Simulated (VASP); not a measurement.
# SiF3 (Pm-3n) in VASP: single point with PBE

Aim: the single point of SiF3 with PBE.

Everything below comes from runs of VASP 6.6.1. Logs are shortened: lines on timing, memory, paths and dates and some standing lists are left out, and cuts for length are marked.

## Step 1: The cell of the first run

It takes space group Pm-3n (No. 223, cubic). The conventional cell has a = 4.236 Å, b = 4.236 Å, c = 4.236 Å, α = 90.00°, β = 90.00°, γ = 90.00°. Within 3.1 Å of Si (site symmetry m-3) lie 12 F at 2.37 Å. Within 2.8 Å of F (site symmetry -4m2) lie 10 F at 2.12 to 2.59 Å and 4 Si at 2.37 Å.

## Step 2: Single point, PBE

INCAR reads:

```
SYSTEM = SiF3
PREC     = Accurate       ! precision mode
ENCUT    = 600            ! plane-wave cutoff, eV
EDIFF    = 1E-6           ! SCF threshold, eV
ISMEAR   = 0              ! smearing method
SIGMA    = 0.1            ! smearing width, eV
LREAL    = .FALSE.        ! projectors in reciprocal space
LASPH    = .TRUE.         ! aspherical terms in the spheres
NELM     = 120            ! most SCF steps
ALGO     = Normal         ! electronic algorithm
ISIF     = 2              ! what is computed and relaxed
LWAVE    = .FALSE.        ! write WAVECAR
LCHARG   = .FALSE.        ! write CHGCAR
GGA      = PE             ! functional
NBANDS   = 35             ! bands
GGA_COMPAT= .FALSE.
```

KPOINTS reads:

```
regular mesh
0
G
  6 6 6
  0 0 0
```

POSCAR reads:

```
SiF3
1.0
    4.2359421227      0.0000000000      0.0000000000
    0.0000000000      4.2359421227      0.0000000000
    0.0000000000      0.0000000000      4.2359421227
Si F
2 6
Direct
    0.0000000000      0.0000000000      1.0000000000
    0.5000000000      0.5000000000      0.5000000000
    0.0000000000      0.5000000000      0.2500000000
    0.0000000000      0.5000000000      0.7500000000
    0.2500000000      0.0000000000      0.5000000000
    0.7500000000      0.0000000000      0.5000000000
    0.5000000000      0.7500000000      0.0000000000
    0.5000000000      0.2500000000      0.0000000000
```

Potentials or basis: VASP PAW PBE potentials, release 64 (Si, F).

Launch:

```console
cat potpaw_PBE.64/Si/POTCAR potpaw_PBE.64/F/POTCAR > POTCAR
mpirun -np 1 vasp_std > vasp.out
```

OUTCAR:

```text
SYSTEM = SiF3
   PREC = Accurate
   ENCUT = 600
   EDIFF = 1E-6
   ISMEAR = 0
   LREAL = .FALSE.
   LASPH = .TRUE.
   NELM = 120
   ISIF = 2
   GGA = PE

 ion  position               nearest neighbor table
   1  0.000  0.000  0.000-   3 2.37   4 2.37   5 2.37   6 2.37   7 2.37   8 2.37   5 2.37   6 2.37
                             3 2.37   4 2.37   7 2.37   8 2.37
   2  0.500  0.500  0.500-   3 2.37   4 2.37   5 2.37   6 2.37   7 2.37   8 2.37   7 2.37   8 2.37
                             5 2.37   6 2.37   3 2.37   4 2.37
   3  0.000  0.500  0.250-   1 2.37   2 2.37   1 2.37   2 2.37
   4  0.000  0.500  0.750-   1 2.37   2 2.37   1 2.37   2 2.37
   5  0.250  0.000  0.500-   1 2.37   2 2.37   1 2.37   2 2.37
   6  0.750  0.000  0.500-   1 2.37   2 2.37   1 2.37   2 2.37
   7  0.500  0.750  0.000-   1 2.37   2 2.37   2 2.37   1 2.37
   8  0.500  0.250  0.000-   1 2.37   2 2.37   2 2.37   1 2.37

  LATTYP: Found a simple cubic cell.
 ALAT       =     4.2359421227

  Lattice vectors:

 A1 = (   4.2359421227,   0.0000000000,   0.0000000000)
 A2 = (   0.0000000000,   4.2359421227,   0.0000000000)
 A3 = (   0.0000000000,   0.0000000000,   4.2359421227)

Analysis of symmetry for initial positions (statically):
=====================================================================
 Subroutine PRICEL returns:
 Original cell was already a primitive cell.

 Routine SETGRP: Setting up the symmetry group for a
 simple cubic supercell.

 Subroutine GETGRP returns: Found 48 space group operations
 (whereof 24 operations were pure point group operations)
 out of a pool of 48 trial point group operations.

The static configuration has the point symmetry T_h .
 The point group associated with its full space group is O_h .

Analysis of symmetry for dynamics (positions and initial velocities):
=====================================================================
 Subroutine PRICEL returns:
 Original cell was already a primitive cell.

 Routine SETGRP: Setting up the symmetry group for a
 simple cubic supercell.

 Subroutine GETGRP returns: Found 48 space group operations
 (whereof 24 operations were pure point group operations)
 out of a pool of 48 trial point group operations.

The dynamic configuration has the point symmetry T_h .
 The point group associated with its full space group is O_h .

 Subroutine INISYM returns: Found 48 space group operations
 (whereof 24 operations are pure point group operations),
 and found     1 'primitive' translations

----------------------------------------------------------------------------------------

                                     Primitive cell

  volume of cell :      76.0064

  direct lattice vectors                    reciprocal lattice vectors
     4.235942123  0.000000000  0.000000000     0.236074991  0.000000000  0.000000000
     0.000000000  4.235942123  0.000000000     0.000000000  0.236074991  0.000000000
     0.000000000  0.000000000  4.235942123     0.000000000  0.000000000  0.236074991

  length of vectors
     4.235942123  4.235942123  4.235942123     0.236074991  0.236074991  0.236074991

  position of ions in fractional coordinates (direct lattice)
     0.000000000  0.000000000  0.000000000
     0.500000000  0.500000000  0.500000000
     0.000000000  0.500000000  0.250000000
     0.000000000  0.500000000  0.750000000
     0.250000000  0.000000000  0.500000000
     0.750000000  0.000000000  0.500000000
     0.500000000  0.750000000  0.000000000
     0.500000000  0.250000000  0.000000000

  ion indices of the primitive-cell ions
   primitive index   ion index
                 1           1
                 2           2
                 3           3
                 4           4
                 5           5
                 6           6
                 7           7
                 8           8

----------------------------------------------------------------------------------------

 KPOINTS: regular mesh

Automatic generation of k-mesh.
 Grid dimensions read from file:
 generate k-points for:    6    6    6

 Generating k-lattice:

  Cartesian coordinates                     Fractional coordinates (reciprocal lattice)
     0.039345832  0.000000000  0.000000000     0.166666667  0.000000000  0.000000000
     0.000000000  0.039345832  0.000000000     0.000000000  0.166666667  0.000000000
     0.000000000  0.000000000  0.039345832     0.000000000  0.000000000  0.166666667

  Length of vectors
     0.039345832  0.039345832  0.039345832

  Shift w.r.t. Gamma in fractional coordinates (k-lattice)
     0.000000000  0.000000000  0.000000000

 Subroutine IBZKPT returns following result:
 ===========================================

 Found     20 irreducible k-points:

 Following reciprocal coordinates:
            Coordinates               Weight
  0.000000  0.000000  0.000000      1.000000
  0.166667  0.000000  0.000000      6.000000
  0.333333  0.000000  0.000000      6.000000
  0.500000  0.000000  0.000000      3.000000
  0.166667  0.166667  0.000000     12.000000
  0.333333  0.166667  0.000000     24.000000
[... 12 lines left out ...]
  0.500000  0.500000  0.333333      6.000000
  0.500000  0.500000  0.500000      1.000000
   k-points           NKPTS =     20   k-points in BZ     NKDIM =     20   number of bands    NBANDS=     35
   number of dos      NEDOS =    301   number of ions     NIONS =      8
   total plane-waves  NPLWV =  46656
   dimension x,y,z NGX =    36 NGY =   36 NGZ =   36
   dimension x,y,z NGXF=    72 NGYF=   72 NGZF=   72
   ions per type =               2   6
   NGX,Y,Z   is equivalent  to a cutoff of  14.13, 14.13, 14.13 a.u.
   NGXF,Y,Z  is equivalent  to a cutoff of  28.26, 28.26, 28.26 a.u.
 SYSTEM =  SiF3
   PREC   = accura    normal or accurate (medium, high low for compatibility)
   ISTART =      0    job   : 0-new  1-cont  2-samecut
   ICHARG =      2    charge: 1-file 2-atom 10-const
   ISPIN  =      1    spin polarized calculation?
   LNONCOLLINEAR =      F non collinear calculations
   LSORBIT =      F    spin-orbit coupling
   LASPH  =      T    aspherical Exc in radial PAW
   ENCUT  =  600.0 eV  44.10 Ry    6.64 a.u.   8.46  8.46  8.46*2*pi/ulx,y,z
   NELM   =    120;   NELMIN=  2; NELMDL= -5     # of ELM steps
   EDIFF  = 0.1E-05   stopping-criterion for ELM
   LREAL  =      F    real-space projection
   EDIFFG = 0.1E-04   stopping-criterion for IOM
   NSW    =      0    number of steps for IOM
   IBRION =     -1    ionic relax: 0-MD 1-quasi-New 2-CG
   NFREE  =      0    steps in history (QN), initial steepest desc. (CG)
   ISIF   =      2    stress and relaxation
   ISYM   =      2    0-nonsym 1-usesym 2-fastsym
   POTIM  = 0.5000    time-step for ionic-motion
   TEBEG  =    0.0;   TEEND  =   0.0 temperature during run
   PSTRESS=    0.0 pullay stress
   NELECT =      50.0000    total number of electrons
   NUPDOWN=      -1.0000    fix difference up-down
   EMIN   =  10.00;   EMAX   =-10.00  energy-range for DOS
   EFERMI =   0.00;   METHOD = LEGACY
   ISMEAR =     0;   SIGMA  =   0.10  broadening in eV -4-tet -1-fermi 0-gaus
   EFERMI_NEDOS =   21; number of points for ismear=-14 and -15
   IALGO  =     38    algorithm
   IMIX   =      4    mixing-type and parameters
     AMIX     =   0.40;   BMIX     =  1.00
     AMIX_MAG =   1.60;   BMIX_MAG =  1.00
  volume/ion in A,a.u.               =       9.50        64.11
  Fermi-wavevector in a.u.,A,eV,Ry     =   1.423797  2.690587 27.581711  2.027199
  Thomas-Fermi vector in A             =   2.544357
   LORBIT       =      0    0 simple, 1 ext, 2 COOP (PROOUT), +10 PAW based schemes
   GGA     = PE    functional components
   LHFCALC =     F    Hartree Fock is set to
   AEXX    =    0.0000 exact exchange contribution
   IVDW    =     0    specifies the selected vdW correction
   LEPSILON=     F    determine dielectric tensor
   LRPA    =     F    only Hartree local field effects (RPA)
 non-spin polarized calculation
 Gauss-broadening in eV      SIGMA  =   0.10
  energy-cutoff  :      600.00
  volume of cell :       76.01
 maximum number of plane-waves:      2562
 NGX is ok and might be reduce to    36

 number of electron      50.0000093 magnetization

 Free energy of the ion-electron system (eV)
  ---------------------------------------------------
  ext. energy  EPLUGINS =         0.00000000
  ---------------------------------------------------
  free energy    TOTEN  =       -30.74935463 eV

  energy without entropy =      -30.72057528  energy(sigma->0) =      -30.73496495

 E-fermi :   4.1207     XC(G=0): -11.3379

 val. band max:        4.1152669485   @ k =   0.5000   0.1667   0.1667
 cond. band min:       4.1482430703   @ k =   0.3333   0.3333   0.1667
 fundamental gap:      0.0329761218
 Fermi energy:         4.1207242500

 k-point     1 :       0.0000    0.0000    0.0000
  band No.  band energies     occupation
      1     -19.5019      2.00000
      2     -18.1170      2.00000
      3     -18.1170      2.00000
      4     -17.0037      2.00000
      5     -17.0037      2.00000
      6     -17.0037      2.00000
[... 27 lines left out ...]
     34      18.1058      0.00000
     35      18.1080      0.00000

 k-point     2 :       0.1667    0.0000    0.0000
  band No.  band energies     occupation
      1     -19.4146      2.00000
      2     -18.2116      2.00000
      3     -18.0547      2.00000
      4     -17.0984      2.00000
      5     -17.0012      2.00000
      6     -17.0012      2.00000
[... 27 lines left out ...]
     34      18.0754      0.00000
     35      18.1323      0.00000

 k-point     3 :       0.3333    0.0000    0.0000
  band No.  band energies     occupation
      1     -19.1706      2.00000
      2     -18.4721      2.00000
      3     -17.8788      2.00000
      4     -17.3355      2.00000
      5     -16.9963      2.00000
      6     -16.9963      2.00000
[... 27 lines left out ...]
     34      17.8899      0.00000
     35      18.2599      0.00000

 k-point     4 :       0.5000    0.0000    0.0000
  band No.  band energies     occupation
      1     -18.8261      2.00000
      2     -18.8261      2.00000
      3     -17.6215      2.00000
      4     -17.6215      2.00000
      5     -16.9939      2.00000
      6     -16.9939      2.00000
[... 27 lines left out ...]
     34      17.7125      0.00000
     35      18.8009      0.00000

 k-point     5 :       0.1667    0.1667    0.0000
  band No.  band energies     occupation
      1     -19.3291      2.00000
      2     -18.2159      2.00000
      3     -18.0722      2.00000
      4     -17.1177      2.00000
      5     -17.0831      2.00000
      6     -16.9988      2.00000
[... 486 lines left out ...]
 k-point    18 :       0.5000    0.3333    0.3333
  band No.  band energies     occupation
      1     -18.3316      2.00000
      2     -18.3316      2.00000
      3     -17.8023      2.00000
      4     -17.8023      2.00000
      5     -17.4113      2.00000
      6     -17.4113      2.00000
[... 27 lines left out ...]
     34      16.9339      0.00000
     35      17.8991      0.00000

 k-point    19 :       0.5000    0.5000    0.3333
  band No.  band energies     occupation
      1     -18.2388      2.00000
      2     -18.0893      2.00000
      3     -17.8655      2.00000
      4     -17.8655      2.00000
      5     -17.6192      2.00000
      6     -17.4439      2.00000
[... 27 lines left out ...]
     34      17.5495      0.00000
     35      17.5585      0.00000

 k-point    20 :       0.5000    0.5000    0.5000
  band No.  band energies     occupation
      1     -17.8589      2.00000
      2     -17.8589      2.00000
      3     -17.8589      2.00000
      4     -17.8589      2.00000
      5     -17.8589      2.00000
      6     -17.8589      2.00000
[... 27 lines left out ...]
     34      17.7292      0.00000
     35      17.7292      0.00000

------------------------ aborting loop because EDIFF is reached ----------------------------------------

  FORCE on cell =-STRESS in cart. coord.  units (eV):
  Direction    XX          YY          ZZ          XY          YZ          ZX
  --------------------------------------------------------------------------------------
  -------------------------------------------------------------------------------------
  Total       -0.1784316     -0.1784316     -0.1784316      0.0000000     -0.0000000     -0.0000000
  in kB       -3.7612511     -3.7612511     -3.7612511      0.0000000     -0.0000000     -0.0000000
  external PRESSURE =      -3.7612511 kB  Pullay stress =       0.0000000 kB

 VOLUME and BASIS-vectors are now :
 -----------------------------------------------------------------------------
  energy-cutoff  :      600.00
  volume of cell :       76.01
      direct lattice vectors                 reciprocal lattice vectors
     4.235942123  0.000000000  0.000000000     0.236074991  0.000000000  0.000000000
     0.000000000  4.235942123  0.000000000     0.000000000  0.236074991  0.000000000
     0.000000000  0.000000000  4.235942123     0.000000000  0.000000000  0.236074991

 POSITION                                       TOTAL-FORCE (eV/Angst)
 -----------------------------------------------------------------------------------
      0.00000      0.00000      0.00000        -0.000000     -0.000000     -0.000000
      2.11797      2.11797      2.11797        -0.000000     -0.000000     -0.000000
      0.00000      2.11797      1.05899         0.000000      0.000000      0.000000
      0.00000      2.11797      3.17696         0.000000      0.000000     -0.000000
      1.05899      0.00000      2.11797        -0.000000     -0.000000     -0.000000
      3.17696      0.00000      2.11797         0.000000      0.000000     -0.000000
      2.11797      3.17696      0.00000        -0.000000      0.000000      0.000000
      2.11797      1.05899      0.00000        -0.000000     -0.000000     -0.000000
 -----------------------------------------------------------------------------------
    total drift:                                0.000000      0.000000     -0.000000

  FREE ENERGIE OF THE ION-ELECTRON SYSTEM (eV)
  ---------------------------------------------------
  free  energy   TOTEN  =       -30.7493546260 eV

  energy  without entropy=      -30.7205752792  energy(sigma->0) =      -30.73496495
```

Run time: 98 s. Hardware: 1 thread of Intel Xeon 8481C, shared host; peak memory 0.22 GiB.

Results:

* Free energy: -30.7494 eV
* Pressure: -0.4 GPa
* Band gap on the k mesh: zero (bands 25 and 26 overlap by 1.28 eV)

Levels at points of the mesh, in eV from the Fermi level:
```tsv
k point	band 21	band 22	band 23	band 24	band 25	band 26	band 27	band 28	band 29	band 30
(0.00, 0.00, 0.00)	-2.48	-2.48	-0.74	-0.12	-0.12	-0.12	5.83	5.83	5.83	6.09
(0.50, 0.00, 0.00)	-2.25	-2.25	-0.29	-0.29	-0.11	-0.11	4.71	4.71	6.04	6.04
(0.50, 0.50, 0.00)	-2.22	-2.22	-2.10	-0.11	0.41	0.41	3.87	5.32	5.65	5.98
(0.50, 0.50, 0.50)	-2.39	-2.39	-2.39	-2.39	1.06	1.06	5.55	5.55	5.55	5.55
```

The gap in the log of VASP goes by the Fermi energy; the results here count the filled bands.